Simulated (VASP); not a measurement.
# Te2W in VASP: single point with PBEsol+D4

Aim: the single point of Te2W with PBEsol+D4.

Program: VASP 6.6.1. These are calculated values, not measurements. Logs are shortened: lines on timing, memory, paths and dates and some standing lists are left out, and cuts for length are marked.

### Step 1. The cell of the first run

The cell holds a slab with vacuum, 3 atoms: a = 3.411 Å, b = 3.411 Å, c = 25.320 Å, α = 90.00°, β = 90.00°, γ = 120.00°.

### Step 2. Single point, PBEsol+D4

Contents of INCAR:

```
ALGO = Normal
DIPOL = 0.5 0.5 0.371
EDIFF = 1E-6
ENCUT = 400
GGA = PS
GGA_COMPAT = F
IDIPOL = 3
ISIF = 2
ISMEAR = 0
IVDW = 13
LASPH = T
LCHARG = F
LDIPOL = T
LREAL = F
LWAVE = F
NBANDS = 20
NELM = 120
NELMDL = -8
PREC = Accurate
SIGMA = 0.04
```

Contents of KPOINTS:

```
k-points
0
Gamma
  12 12 1
```

Contents of POSCAR:

```
Te2W
1.0
    3.4112732551      0.0000000000      0.0000000000
   -1.7056366275      2.9542492981      0.0000000000
    0.0000000000      0.0000000000     25.3200000000
Te W
2 1
Direct
    0.6666666667      0.3333333333      0.2987387345
    0.6666666667      0.3333333333      0.4442409695
    0.3333333333      0.6666666667      0.3714329875
```

Potentials or basis: VASP PAW PBE potentials, release 64 (Te, W_sv).

Command:

```sh
$ cat potpaw_PBE.64/Te/POTCAR potpaw_PBE.64/W_sv/POTCAR > POTCAR
$ mpirun -np 1 vasp_std > vasp.out
```

OUTCAR:

```text
EDIFF = 1E-6
   ENCUT = 400
   GGA = PS
   ISIF = 2
   ISMEAR = 0
   IVDW = 13
   LASPH = T
   LREAL = F
   NELM = 120
   NELMDL = -8
   PREC = Accurate

 ion  position               nearest neighbor table
   1  0.667  0.333  0.299-   3 2.70   3 2.70   3 2.70
   2  0.667  0.333  0.444-   3 2.70   3 2.70   3 2.70
   3  0.333  0.667  0.371-   1 2.70   1 2.70   1 2.70   2 2.70   2 2.70   2 2.70

  LATTYP: Found a hexagonal cell.
 ALAT       =     3.4112732551
 C/A-ratio  =     7.4224484838

  Lattice vectors:

 A1 = (   3.4112732551,   0.0000000000,   0.0000000000)
 A2 = (  -1.7056366275,   2.9542492981,   0.0000000000)
 A3 = (   0.0000000000,   0.0000000000,  25.3200000000)

Analysis of symmetry for initial positions (statically):
=====================================================================
 Subroutine PRICEL returns:
 Original cell was already a primitive cell.

 Routine SETGRP: Setting up the symmetry group for a
 hexagonal supercell.

 Subroutine GETGRP returns: Found  6 space group operations
 (whereof  6 operations were pure point group operations)
 out of a pool of 24 trial point group operations.

The static configuration has the point symmetry C_3v.

Analysis of symmetry for dynamics (positions and initial velocities):
=====================================================================
 Subroutine PRICEL returns:
 Original cell was already a primitive cell.

 Routine SETGRP: Setting up the symmetry group for a
 hexagonal supercell.

 Subroutine GETGRP returns: Found  6 space group operations
 (whereof  6 operations were pure point group operations)
 out of a pool of 24 trial point group operations.

The dynamic configuration has the point symmetry C_3v.

 Subroutine INISYM returns: Found  6 space group operations
 (whereof  6 operations are pure point group operations),
 and found     1 'primitive' translations

----------------------------------------------------------------------------------------

                                     Primitive cell

  volume of cell :     255.1687

  direct lattice vectors                    reciprocal lattice vectors
     3.411273255  0.000000000  0.000000000     0.293145675  0.169247734  0.000000000
    -1.705636627  2.954249298  0.000000000     0.000000000  0.338495468  0.000000000
     0.000000000  0.000000000 25.320000000     0.000000000  0.000000000  0.039494471

  length of vectors
     3.411273255  3.411273255 25.320000000     0.338495468  0.338495468  0.039494471

  position of ions in fractional coordinates (direct lattice)
     0.666666667  0.333333333  0.298738734
     0.666666667  0.333333333  0.444240970
     0.333333333  0.666666667  0.371432988

  ion indices of the primitive-cell ions
   primitive index   ion index
                 1           1
                 2           2
                 3           3

----------------------------------------------------------------------------------------

 KPOINTS: k-points

Automatic generation of k-mesh.
 Grid dimensions read from file:
 generate k-points for:   12   12    1

 Generating k-lattice:

  Cartesian coordinates                     Fractional coordinates (reciprocal lattice)
     0.024428806  0.014103978  0.000000000     0.083333333  0.000000000  0.000000000
     0.000000000  0.028207956  0.000000000     0.000000000  0.083333333  0.000000000
     0.000000000  0.000000000  0.039494471     0.000000000  0.000000000  1.000000000

  Length of vectors
     0.028207956  0.028207956  0.039494471

  Shift w.r.t. Gamma in fractional coordinates (k-lattice)
     0.000000000  0.000000000  0.000000000

 Subroutine IBZKPT returns following result:
 ===========================================

 Found     19 irreducible k-points:

 Following reciprocal coordinates:
            Coordinates               Weight
  0.000000  0.000000  0.000000      1.000000
  0.083333 -0.000000  0.000000      6.000000
  0.166667 -0.000000  0.000000      6.000000
  0.250000 -0.000000  0.000000      6.000000
  0.333333 -0.000000  0.000000      6.000000
  0.416667  0.000000  0.000000      6.000000
[... 11 lines left out ...]
  0.333333  0.250000  0.000000     12.000000
  0.333333  0.333333  0.000000      2.000000
   k-points           NKPTS =     19   k-points in BZ     NKDIM =     19   number of bands    NBANDS=     20
   number of dos      NEDOS =    301   number of ions     NIONS =      3
   total plane-waves  NPLWV =  96768
   dimension x,y,z NGX =    24 NGY =   24 NGZ =  168
   dimension x,y,z NGXF=    48 NGYF=   48 NGZF=  336
   ions per type =               2   1
   NGX,Y,Z   is equivalent  to a cutoff of  11.70, 11.70, 11.03 a.u.
   NGXF,Y,Z  is equivalent  to a cutoff of  23.39, 23.39, 22.06 a.u.
 SYSTEM =  unknown system
   PREC   = accura    normal or accurate (medium, high low for compatibility)
   ISTART =      0    job   : 0-new  1-cont  2-samecut
   ICHARG =      2    charge: 1-file 2-atom 10-const
   ISPIN  =      1    spin polarized calculation?
   LNONCOLLINEAR =      F non collinear calculations
   LSORBIT =      F    spin-orbit coupling
   LASPH  =      T    aspherical Exc in radial PAW
   ENCUT  =  400.0 eV  29.40 Ry    5.42 a.u.   5.56  5.56 41.29*2*pi/ulx,y,z
   NELM   =    120;   NELMIN=  2; NELMDL= -8     # of ELM steps
   EDIFF  = 0.1E-05   stopping-criterion for ELM
   LREAL  =      F    real-space projection
   EDIFFG = 0.1E-04   stopping-criterion for IOM
   NSW    =      0    number of steps for IOM
   IBRION =     -1    ionic relax: 0-MD 1-quasi-New 2-CG
   NFREE  =      0    steps in history (QN), initial steepest desc. (CG)
   ISIF   =      2    stress and relaxation
   ISYM   =      2    0-nonsym 1-usesym 2-fastsym
   POTIM  = 0.5000    time-step for ionic-motion
   TEBEG  =    0.0;   TEEND  =   0.0 temperature during run
   PSTRESS=    0.0 pullay stress
   NELECT =      26.0000    total number of electrons
   NUPDOWN=      -1.0000    fix difference up-down
   EMIN   =  10.00;   EMAX   =-10.00  energy-range for DOS
   EFERMI =   0.00;   METHOD = LEGACY
   ISMEAR =     0;   SIGMA  =   0.04  broadening in eV -4-tet -1-fermi 0-gaus
   EFERMI_NEDOS =   21; number of points for ismear=-14 and -15
   IALGO  =     38    algorithm
   IMIX   =      4    mixing-type and parameters
     AMIX     =   0.40;   BMIX     =  1.00
     AMIX_MAG =   1.60;   BMIX_MAG =  1.00
  volume/ion in A,a.u.               =      85.06       573.99
  Fermi-wavevector in a.u.,A,eV,Ry     =   0.764640  1.444959  7.954970  0.584674
  Thomas-Fermi vector in A             =   1.864586
   LORBIT       =      0    0 simple, 1 ext, 2 COOP (PROOUT), +10 PAW based schemes
   GGA     = PS    functional components
   LHFCALC =     F    Hartree Fock is set to
   AEXX    =    0.0000 exact exchange contribution
   IVDW    =    13    specifies the selected vdW correction
   LEPSILON=     F    determine dielectric tensor
   LRPA    =     F    only Hartree local field effects (RPA)
 non-spin polarized calculation
 Gauss-broadening in eV      SIGMA  =   0.04
  energy-cutoff  :      400.00
  volume of cell :      255.17
 maximum number of plane-waves:      4703
 NGX is ok and might be reduce to    24
   NGX = 11   NGY = 11   NGZ = 83

 dipolmoment           0.000000      0.000000      0.000015 electrons x Angstroem

 number of electron      26.0000000 magnetization

 dipolmoment           0.000000      0.000000     -0.000198 electrons x Angstroem

 Free energy of the ion-electron system (eV)
  ---------------------------------------------------
  ext. energy  EPLUGINS =         0.00000000
  ---------------------------------------------------
  free energy    TOTEN  =       -20.98886402 eV

  energy without entropy =      -20.98886402  energy(sigma->0) =      -20.98886402

 E-fermi :  -0.8185     XC(G=0):  -3.4764

 val. band max:       -1.0234308203   @ k =   0.3333   0.3333   0.0000
 cond. band min:       0.2466882837   @ k =   0.1667   0.1667   0.0000
 fundamental gap:      1.2701191040
 Fermi energy:        -0.8184992595

 k-point     1 :       0.0000    0.0000    0.0000
  band No.  band energies     occupation
      1     -74.7579      2.00000
      2     -39.0603      2.00000
      3     -38.9049      2.00000
      4     -38.9049      2.00000
      5     -14.5105      2.00000
      6     -13.3518      2.00000
[... 12 lines left out ...]
     19       3.2784      0.00000
     20       3.7981      0.00000

 k-point     2 :       0.0833   -0.0000    0.0000
  band No.  band energies     occupation
      1     -74.7575      2.00000
      2     -39.0581      2.00000
      3     -38.9154      2.00000
      4     -38.9074      2.00000
      5     -14.3940      2.00000
      6     -13.2728      2.00000
[... 12 lines left out ...]
     19       3.4106      0.00000
     20       3.9338      0.00000

 k-point     3 :       0.1667   -0.0000    0.0000
  band No.  band energies     occupation
      1     -74.7564      2.00000
      2     -39.0523      2.00000
      3     -38.9442      2.00000
      4     -38.9142      2.00000
      5     -14.0534      2.00000
      6     -13.0423      2.00000
[... 12 lines left out ...]
     19       3.7876      0.00000
     20       4.2808      0.00000

 k-point     4 :       0.2500   -0.0000    0.0000
  band No.  band energies     occupation
      1     -74.7549      2.00000
      2     -39.0443      2.00000
      3     -38.9832      2.00000
      4     -38.9235      2.00000
      5     -13.5187      2.00000
      6     -12.6831      2.00000
[... 314 lines left out ...]
 k-point    18 :       0.3333    0.2500    0.0000
  band No.  band energies     occupation
      1     -74.7513      2.00000
      2     -39.0335      2.00000
      3     -39.0254      2.00000
      4     -38.9869      2.00000
      5     -11.6330      2.00000
      6     -11.4735      2.00000
[... 12 lines left out ...]
     19       4.8137      0.00000
     20       5.9996      0.00000

 k-point    19 :       0.3333    0.3333    0.0000
  band No.  band energies     occupation
      1     -74.7511      2.00000
      2     -39.0244      2.00000
      3     -39.0212      2.00000
      4     -39.0056      2.00000
      5     -11.4886      2.00000
      6     -11.3809      2.00000
[... 12 lines left out ...]
     19       4.2477      0.00000
     20       6.0281      0.00000

------------------------ aborting loop because EDIFF is reached ----------------------------------------

 vacuum level on the upper side and lower side of the slab       (xc-potential included)        -0.011        -0.007

  DFT-D4 for vdW energy calculation

  Edisp (eV):   -0.71563

  FORCE on cell =-STRESS in cart. coord.  units (eV):
  Direction    XX          YY          ZZ          XY          YZ          ZX
  --------------------------------------------------------------------------------------
  -------------------------------------------------------------------------------------
  Total       1.30337     1.30337     0.12468     0.00000    -0.00000     0.00000
  in kB       8.18374     8.18374     0.78283     0.00000    -0.00000     0.00000
  external pressure =        5.72 kB  Pullay stress =        0.00 kB

 VOLUME and BASIS-vectors are now :
 -----------------------------------------------------------------------------
  energy-cutoff  :      400.00
  volume of cell :      255.17
      direct lattice vectors                 reciprocal lattice vectors
     3.411273255  0.000000000  0.000000000     0.293145675  0.169247734  0.000000000
    -1.705636627  2.954249298  0.000000000     0.000000000  0.338495468  0.000000000
     0.000000000  0.000000000 25.320000000     0.000000000  0.000000000  0.039494471

 POSITION                                       TOTAL-FORCE (eV/Angst)
 -----------------------------------------------------------------------------------
      1.70564      0.98475      7.56406        -0.000000     -0.000000     -0.054480
      1.70564      0.98475     11.24818        -0.000000      0.000000      0.018757
     -0.00000      1.96950      9.40468         0.000000     -0.000000      0.035722
 -----------------------------------------------------------------------------------
    total drift:                                0.000000     -0.000000     -0.000994

  FREE ENERGIE OF THE ION-ELECTRON SYSTEM (eV)
  ---------------------------------------------------
  free  energy   TOTEN  =       -21.7044916016 eV

  energy  without entropy=      -21.7044916016  energy(sigma->0) =      -21.70449160

 vacuum level on the upper side and lower side of the slab         3.654         3.657
```

It took 1.8 min on 1 thread of Intel Xeon 8481C, shared host; peak memory 0.32 GiB.

What came out:

* Free energy: -21.7045 eV
* Largest force: 0.054 eV/Å
* Band gap on the k mesh: 1.27 eV (least direct gap 1.51 eV)
* Dispersion energy per atom: -0.239 eV

Forces on the atoms (eV/Å):
```
Te   0.000  0.000 -0.054
Te   0.000  0.000  0.019
W    0.000  0.000  0.036
```

Caveat: the PAW data sets were made with another functional, which shifts forces and pressure a little; spin-orbit coupling is left out, which moves the levels of the heavy elements.
